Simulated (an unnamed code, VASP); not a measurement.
# One calculation of B5N, two programs

```xyz
6
Lattice="3.9203 0.0000 0.0000 -1.9601 3.3951 0.0000 0.0000 0.0000 3.6636" Properties=species:S:1:pos:R:3 pbc="T T T"
B     1.3031    2.2570    0.0000
B     0.0000    2.2634    1.8318
B    -0.6571    1.1381    0.0000
B     1.3141    0.0000    0.0000
B     1.9601    1.1317    1.8318
N     0.0000    0.0000    1.8318
```

Change from the starting cell: species swapped into the MgPd5 type (P-62m, No. 189).

Alike in both runs: task relaxation of cell and atoms; functional PBE; k mesh 6 × 6 × 6; occupations gaussian, width 0.1 eV; no spin polarisation.

|  | VASP | unnamed code |
| --- | --- | --- |
| version | VASP 6.6.1 | unnamed code |
| potentials or method | VASP PAW PBE potentials, release 64 (B_h, N_h) | scalar-relativistic, plane waves, PAW |
| plane-wave cutoff (eV) | 1330 | 420 |
| valence electrons in the cell | 20 | 20 |

```csv
,VASP,unnamed code,unnamed code less VASP
"gap on the k mesh at the Fermi level, each at its own relaxed structure (eV)",none,none,-
relaxed volume (Å³/atom),8.30,9.07,+0.773
relaxed length of the cell vector where the two differ most in proportion (Å),5.310,5.785,+0.4750
```

A gap of «none» marks a metal or a gap that the smearing closes. One of these differences is far larger than is usual between the two programs; its cause wasn't traced.

How long it took:

|  | VASP | unnamed code |
| --- | --- | --- |
| wall time | not given | 82 s |
| run on | 1 core | 1 thread |
| processor | AMD EPYC 9R45 (Zen 5) | Arm Neoverse V1 |
| launch command | `mpirun -np 1 vasp_std > vasp.out` | `dft run input.yaml --threads 1 --pin off --max-ram 2560MiB --backend cpu --events-out ev --progress --plain --runs-dir out` |

Each time is that of a single run on a shared host, so it is rough. The unnamed code's time covers its whole relaxation, of 31 steps. The unnamed code was a development build.
